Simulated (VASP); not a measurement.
Set up this calculation in VASP 6.6.1, as the native input.

```yaml
Task: relaxation of cell and atoms
Functional: PBE
Potentials_or_basis: VASP PAW PBE potentials, release 64 (Ta_pv, Al, B)
Cutoff: 500 eV
k_mesh: 4 × 4 × 3
Occupations: gaussian, width 0.2 eV
Spin: no spin polarisation
Dipole_correction: no
Further_INCAR_settings: ALGO = Normal; EDIFF = 1e-07; IBRION = 2; EDIFFG = -0.08; NSW = 36; ISIF = 3
```

The structure of TaAl5B lies in POSCAR:

```
TaAl5B
1.0
    3.9422230200      0.0000000000      0.0000000000
    0.0000000000      3.9422230200      0.0000000000
    0.0000000000      0.0000000000      6.3657156000
Ta Al B
1 5 1
Direct
    0.0000000000      0.0000000000      0.5000000000
    0.0000000000      0.5000000000      0.3037453900
    0.0000000000      0.5000000000      0.6962546100
    0.5000000000      0.0000000000      0.3037453900
    0.5000000000      0.0000000000      0.6962546100
    0.5000000000      0.5000000000      0.0000000000
    0.0000000000      0.0000000000      0.0000000000
```

The cell was generated, and may not be a known phase.

One way to write it, as run:

INCAR

```
PREC     = Accurate       # precision mode
ENCUT    = 500            # plane-wave cutoff, eV
EDIFF    = 1E-7           # SCF threshold, eV
ISMEAR   = 0              # smearing method
SIGMA    = 0.2            # smearing width, eV
LREAL    = F              # projectors in reciprocal space
LASPH    = T              # aspherical terms in the spheres
NELM     = 120            # most SCF steps
ALGO     = Normal         # electronic algorithm
ISIF     = 3              # what is computed and relaxed
LWAVE    = F              # write WAVECAR
LCHARG   = F              # write CHGCAR
GGA      = PE             # functional
IBRION   = 2              # ionic algorithm
NSW      = 36             # ionic steps
EDIFFG   = -0.08          # ionic threshold
GGA_COMPAT= F            
NELMIN   = 4
```

KPOINTS

```
regular mesh
0
Gamma
  4 4 3
```

Potentials or basis: VASP PAW PBE potentials, release 64 (Ta_pv, Al, B).

Run with:

```sh
$ cat potpaw_PBE.64/Ta_pv/POTCAR potpaw_PBE.64/Al/POTCAR potpaw_PBE.64/B/POTCAR > POTCAR
$ mpirun -np 1 vasp_std > vasp.out
```

Results of the run:

The relaxed volume is 16.26 Å³/atom, the relaxed cell is a = 3.797 Å, b = 3.797 Å, c = 7.894 Å, α = 90.00°, β = 90.00°, γ = 90.00° and the space group after relaxing (to 0.1 Å) is P4/mmm (No. 123). The energy gained by relaxing is 798.9 meV/atom. The ionic steps are 12 and the pressure after relaxing is -0.4 GPa. The largest force after relaxing is 0.010 eV/Å and the band gap on the k mesh is zero (an odd number of electrons rules out a gap without spin polarisation).

Caveat: the k points lie up to 0.41 Å⁻¹ apart in the final cell, too coarse for converged energies and pressures of a metal; the volume moved by over 15 % at a fixed basis, so the end points are rough; spin-orbit coupling is left out, which moves the levels of the heavy elements.

Run time: 6.5 min on 1 thread of Intel Xeon 8481C, with other jobs on the host, peak memory 0.21 GiB.
